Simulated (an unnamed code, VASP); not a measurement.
**NaCl in VASP and in the unnamed code**

```xyz
2
Lattice="0.0000 2.7321 2.7321 2.7321 0.0000 2.7321 2.7321 2.7321 0.0000" Properties=species:S:1:pos:R:3 pbc="T T T"
Na    0.0000    0.0000    0.0000
Cl    2.7321    2.7321    2.7321
```

Alike in both runs: task relaxation of cell and atoms; functional LDA; k mesh 6 × 6 × 6; occupations gaussian, width 0.02 eV; no spin polarisation.

|  | VASP | unnamed code |
| --- | --- | --- |
| version | VASP 6.6.1 | unnamed code |
| potentials or method | VASP PAW LDA potentials, release 64 (Na_pv, Cl), cutoff 500 eV | scalar-relativistic, plane waves, PAW |
| valence electrons in the cell | 14 | 16 |

```tsv
	VASP	unnamed code	unnamed code less VASP
gap on the k mesh at the Fermi level, each at its own relaxed structure (eV)	5.08	5.08	-0.007
relaxed volume (Å³/atom)	20.38	20.39	+0.011
relaxed cell length with the largest relative difference (Å)	3.863	3.864	+0.0007
```

LDA's correlation is that of Perdew and Zunger in VASP and of Perdew and Wang (1992) in the unnamed code. VASP's potentials hold 14 valence electrons a cell and the unnamed code's 16, so a difference there can come from the potentials and not from the codes.

Time and hardware:

- unnamed code: 0.4 s of wall time on 4 threads of an Intel Xeon 6975P-C (Granite Rapids), started by `dft run input.yaml --threads 4 --pin off --max-ram 10240MiB --backend cpu --events-out ev --progress --plain --runs-dir out`.

Each run was timed once on a host shared with other jobs, which can slow it. The unnamed code's time covers its whole relaxation, of 2 steps. The unnamed code was a development build.
